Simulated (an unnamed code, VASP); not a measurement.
# One calculation of Na, two programs

```
CELL_PARAMETERS angstrom
-2.04963 1.77000 2.54208
1.77000 -2.04963 2.54208
1.85050 1.85050 -2.74121
ATOMIC_POSITIONS crystal
Na 0.00000 0.00000 0.00000
```

Change from the starting cell: equal engineering shear yz, xz and xy -0.1100, equal normal strain along x, y and z +0.0000.

Alike in both runs: task single point; functional LDA; k mesh 18 × 18 × 18; occupations gaussian, width 0.15 eV; no spin polarisation.

```csv
,VASP,unnamed code
version,VASP 6.6.1,unnamed code
potentials or method,"VASP PAW LDA potentials, release 64 (Na_pv)","scalar-relativistic, plane waves, PAW"
plane-wave cutoff (eV),520,520
valence electrons in the cell,7,9
```

```csv
,VASP,unnamed code,unnamed code less VASP
gap on the k mesh at the Fermi level (eV),none,none,-
pressure (GPa),0.1,0.2,+0.15
"traceless stress, the component that is largest in VASP (GPa)",0.97,0.96,-0.003
```

LDA's correlation is that of Perdew and Zunger in VASP and of Perdew and Wang (1992) in the unnamed code. A gap of «none» marks a metal or a gap that the smearing closes. VASP's potentials hold 7 valence electrons a cell and the unnamed code's 9, so a difference there can come from the potentials and not from the codes.

Cost of the runs:

- unnamed code: 72 s of wall time on 1 thread of an Arm Neoverse N1, started by `dft run input.yaml --threads 1 --pin off --max-ram 2048MiB --backend cpu --events-out ev --progress --plain --runs-dir out`.

Each run was timed once on a shared host, so it is rough. A run may also have computed things that aren't shown. The unnamed code was a development build.
